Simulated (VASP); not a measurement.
Al27H4C: single point with PBEsol

Al27H4C, a slab with vacuum:

```xyz
32
Lattice="8.5913 0.0000 0.0000 0.0000 8.5913 0.0000 0.0000 0.0000 19.0500" Properties=species:S:1:pos:R:3 pbc="T T T"
Al    0.0000    0.0000    1.0000
Al    2.8638    0.0000    1.0000
Al    5.7276    0.0000    1.0000
Al    0.0000    2.8638    1.0000
Al    2.8638    2.8638    1.0000
Al    5.7276    2.8638    1.0000
Al    0.0000    5.7276    1.0000
Al    2.8638    5.7276    1.0000
Al    5.7276    5.7276    1.0000
Al    1.4555    1.3416    2.6221
Al    4.3576    1.3510    2.6138
Al    7.0915    1.3512    2.6224
Al    1.4532    4.3882    2.6211
Al    4.3574    4.3799    2.6095
Al    7.0925    4.3782    2.6224
Al    1.4395    7.1529    2.6681
Al    4.3259    7.1533    2.6354
Al    7.1321    7.1557    2.6477
Al   -0.0376    0.0071    4.2949
Al    2.9306   -0.0233    4.3271
Al    5.7215   -0.0395    4.3992
Al   -0.0578    2.8644    4.0310
Al    2.9526    2.8689    4.0731
Al    5.7403    2.8702    4.2648
Al   -0.0419    5.7109    4.3029
Al    2.9315    5.7344    4.3394
Al    5.7199    5.7598    4.4077
C     1.8799    2.8039    7.8297
H     1.6833    3.6886    7.2186
H     1.2683    2.8457    8.7393
H     1.6303    1.9113    7.2518
H     2.9398    2.7769    8.0989
```

| Property | Result |
| --- | --- |
| Program | VASP 6.6.1 |
| Task | single point |
| Functional | PBEsol |
| Potentials or basis | VASP PAW PBE potentials, release 64 (Al, C, H) |
| Cutoff | 520 eV |
| k mesh | 1 × 1 × 1 |
| Occupations | fermi-dirac, width 0.15 eV |
| Spin | no spin polarisation |
| Dipole correction | no |
| Further INCAR settings | LREAL = Auto; ALGO = Normal; EDIFF = 1e-06; NBANDS = 66; NELMDL = -8 |

The largest force is 1.240 eV/Å. The band gap on the k mesh is zero (an odd number of electrons rules out a gap without spin polarisation).

Forces on the atoms (eV/Å):
```
Al  -0.104 -0.262 -0.440
Al   0.144 -0.314 -0.582
Al   0.012 -0.478 -1.098
Al  -0.075  0.003  0.297
Al   0.130  0.001  0.151
Al  -0.006  0.001 -0.299
Al  -0.116  0.254 -0.494
Al   0.132  0.305 -0.627
Al   0.036  0.474 -1.145
Al  -0.014  0.237  0.167
Al  -0.096  0.205  0.165
Al   0.071  0.170  0.016
Al  -0.002 -0.249  0.162
Al  -0.094 -0.220  0.180
Al   0.067 -0.172 -0.008
Al   0.021  0.011  0.090
Al  -0.039  0.012  0.107
Al   0.011  0.004  0.063
Al   0.075 -0.130  0.375
Al  -0.106 -0.018  0.304
Al   0.020  0.000  0.250
Al   0.253 -0.007  0.652
Al  -0.229 -0.019  0.583
Al  -0.091 -0.022  0.236
Al   0.085  0.151  0.373
Al  -0.108  0.052  0.284
Al   0.025  0.016  0.240
C   -0.001  0.037  0.144
H   -0.041  0.212 -0.129
H   -0.049 -0.021  0.054
H   -0.080 -0.231 -0.111
H    0.167  0.000  0.041
```

Levels at points of the mesh, in eV from the Fermi level:
```csv
k point,band 40,band 41,band 42,band 43,band 44,band 45,band 46,band 47,band 48,band 49
"(0.00, 0.00, 0.00)",-0.53,-0.34,-0.32,-0.31,-0.29,0.09,0.14,0.19,0.23,0.83
```

Wall time 6 min on 1 thread of Intel Xeon 8481C, with other jobs on the host, peak memory 1 GiB.

Caveat: the k points lie up to 0.73 Å⁻¹ apart, too coarse for converged energies and pressures of a metal; there is no dipole correction, which matters where the two faces differ; the PAW data sets were made with another functional, which shifts forces and pressure a little.
